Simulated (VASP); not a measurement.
Crystal: SiC.

```
Si C
1.0
     3.07536    0.00000    0.00000
    -1.53768    2.66334    0.00000
     0.00000    0.00000    5.04811
Si C
2 2
Direct
  0.33333 0.66667 0.99959
  0.66667 0.33333 0.49959
  0.33333 0.66667 0.37541
  0.66667 0.33333 0.87541
```

Base run:

| Property | Result |
| --- | --- |
| Program | VASP 6.6.1 |
| Functional | PBE |
| Potentials or basis | VASP PAW PBE potentials, release 64 (Si, C) |
| Cutoff | 600 eV |
| k mesh | 6 × 6 × 4 |
| Occupations | gaussian, width 0.01 eV |
| Spin | no spin polarisation |

Its results: band gap on the k mesh 2.27 eV, indirect (least direct gap 3.97 eV); pressure 3.3 GPa; largest force 0.004 eV/Å.

Problem. After a change of settings the same cell gave: band gap on the k mesh 3.17 eV, indirect (least direct gap 5.07 eV); pressure -1.5 GPa; largest force 0.045 eV/Å. Which change was it?
A. functional from PBE to r2SCAN; cutoff from 600 eV to 660 eV; k mesh from 6 × 6 × 4 to 6 × 6 × 2
B. functional from PBE to PBEsol; k mesh from 6 × 6 × 4 to 6 × 6 × 2
C. functional from PBE to HSE06; cutoff from 600 eV to 520 eV; k mesh from 6 × 6 × 4 to 6 × 6 × 2
D. k mesh from 6 × 6 × 4 to 6 × 6 × 2

Solution. C.

Caveats: some runs use coarse meshes; the PAW data sets were made with another functional, which shifts forces and pressure a little (some runs).

Wall times with 4 atoms in the input: PBEsol single point, 8.8 s; PBE single point (2 runs), 8.4 to 13 s each; r2SCAN single point, 32 s; HSE06 single point, 5.8 min. They ran on one MPI rank of Intel Xeon Platinum 8559C (Emerald Rapids). Launch command: `mpirun -np 1 vasp_std > vasp.out`. Each time covers all that its run computed. The hosts were shared with other jobs, which can slow a run.
